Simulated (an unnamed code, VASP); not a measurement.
Ta2S: VASP beside the unnamed code

The input POSCAR:

```
Ta2S
1.0
    2.8048100000      0.0000000000      0.0000000000
    0.0000000000      2.8048100000      0.0000000000
    0.0000000000      0.0000000000      7.5337200000
Ta S
2 1
Direct
    0.5000000000      0.5000000000      0.1859300000
    0.5000000000      0.5000000000      0.8140700000
    0.5000000000      0.5000000000      0.5000000000
```

File INCAR.step1:

```
  ALGO = Normal
  EDIFF = 1E-5
  ENCUT = 520
  GGA = PE
  ISIF = 2
  ISMEAR = -1
  LASPH = T
  LREAL = F
  LWAVE = T
  NBANDS = 21
  NELM = 100
  PREC = Accurate
  SIGMA = 0.05
```

File INCAR.step2:

```
  AEXX = 0.25
  ALGO = Normal
  EDIFF = 1E-7
  ENCUT = 520
  GGA = PE
  HFSCREEN = 0.2
  ISIF = 2
  ISMEAR = -1
  ISTART = 1
  LASPH = T
  LCHARG = T
  LELF = T
  LHFCALC = T
  LREAL = F
  LVHAR = T
  LWAVE = F
  NBANDS = 21
  NELM = 100
  PREC = Accurate
  PRECFOCK = Normal
  SIGMA = 0.05
```

Contents of KPOINTS:

```
k-points
0
Gamma
  5 5 2
```

input

```
crystal:
  lattice:
    - [2.80481, 0.0, 0.0]
    - [0.0, 2.80481, 0.0]
    - [0.0, 0.0, 7.53372]
  atoms:
    - { symbol: Ta, position: [0.5, 0.5, 0.18593] }
    - { symbol: Ta, position: [0.5, 0.5, 0.81407] }
    - { symbol: S, position: [0.5, 0.5, 0.5] }
hamiltonian:
  xc: { exchange: pbe, correlation: pbe, exx: { coeff: 0.25, omega: 0.2 } }
  pseudopotentials: { kind: paw }
kpoints:
  mp_grid: { grid: [5, 5, 2] }
scf:
  occupations: { method: fermi_dirac, width: 0.05 }
output:
  forces: true
  stress: true
  eigenvalues: true
```

Alike in both runs: task single point; functional PBE-based screened hybrid with 25 % exact exchange with a share of 0.25 of exact exchange and HFSCREEN = 0.2; k mesh 5 × 5 × 2; occupations fermi-dirac, width 0.05 eV; no spin polarisation.

```csv
,VASP,unnamed code
version,VASP 6.6.1,unnamed code
potentials or method,"VASP PAW PBE potentials, release 64 (Ta_pv, S)",unnamed-code PAW
plane-wave cutoff (eV),520,420
valence electrons in the cell,28,32
```

```csv
,VASP,unnamed code,unnamed code less VASP
gap on the k mesh at the Fermi level (eV),none,none,-
pressure (GPa),-1.9,-1.2,+0.75
"traceless stress, the component that is largest in VASP (GPa)",4.69,4.76,+0.071
rms of the force components (eV/Å),0.229,0.238,+0.0089
```

VASP's potentials were made for PBE, not for PBE-based screened hybrid with 25 % exact exchange. Atom by atom the forces differ by 0.009 eV/Å (rms over components). A gap of «none» marks a metal or a gap that the smearing closes. VASP's potentials hold 28 valence electrons a cell and the unnamed code's 32, so a difference there can come from the potentials and not from the codes.

The k mesh is coarse, so the values compare programs but aren't converged. Spin-orbit coupling is off throughout.

Time and hardware:

|  | VASP | unnamed code |
| --- | --- | --- |
| wall time | not given | 32 s |
| run on | 1 core | 2 threads |
| processor | AMD EPYC 7R13 (Zen 3) | AMD EPYC 7R13 (Zen 3) |
| GPUs | none | 1 NVIDIA H100 GPU |
| launch command | `mpirun -np 1 vasp_std > vasp.out` | not recorded |

Each time is that of a single run on a host shared with other jobs, which can slow it. A run may also have computed things that aren't shown. The unnamed code was a development build.
